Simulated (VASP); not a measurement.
Set up this calculation in VASP 6.6.1, as the native input.

```
Task                   : single point
Functional             : PBEsol
Potentials or basis    : VASP PAW PBE potentials, release 64 (Mo_sv, S)
Cutoff                 : 520 eV
k mesh                 : 13 × 13 × 13
Occupations            : fermi-dirac, width 0.05 eV
Spin                   : no spin polarisation
Dipole correction      : no
Further INCAR settings : ALGO = Normal; EDIFF = 1e-07; NBANDS = 20
```

The structure of MoS2 lies in POSCAR:

```
MoS2
1.0
    1.5815003568      0.9130796567      6.2457966000
   -1.5815003568      0.9130796567      6.2457966000
    0.0000000000     -1.8261593134      6.2457966000
Mo S
1 2
Direct
    0.0000000000      0.0000000000      0.0000000000
    0.7484000000      0.7484000000      0.7484000000
    0.5849000000      0.5849000000      0.5849000000
```

This cell differs from its parent crystal: zz strain of +2 %.

One way to write it, as run:

INCAR

```
SYSTEM = MoS2
ALGO = Normal
EDIFF = 1E-7
ENCUT = 520
GGA = PS
ISIF = 2
ISMEAR = -1
LASPH = .TRUE.
LCHARG = .FALSE.
LREAL = .FALSE.
LWAVE = .FALSE.
NBANDS = 20
NELM = 60
PREC = Accurate
SIGMA = 0.05
```

KPOINTS

```
k-points
0
G
  13 13 13
  0 0 0
```

Potentials or basis: VASP PAW PBE potentials, release 64 (Mo_sv, S).

The run is started by

```bash
$ cat potpaw_PBE.64/Mo_sv/POTCAR potpaw_PBE.64/S/POTCAR > POTCAR
$ mpirun -np 1 vasp_std > vasp.out
```

It gave:

The pressure is 0.8 GPa, the largest force is 0.389 eV/Å and the band gap on the k mesh is 1.00 eV (least direct gap 1.86 eV).

Caveat: the cell differs from its parent crystal (zz strain of +2 %); the PAW data sets were made with another functional, which shifts forces and pressure a little.

It took 7.1 min on 1 thread of AMD EPYC 9R45 (Zen 5), on a shared host, peak memory 0.44 GiB.
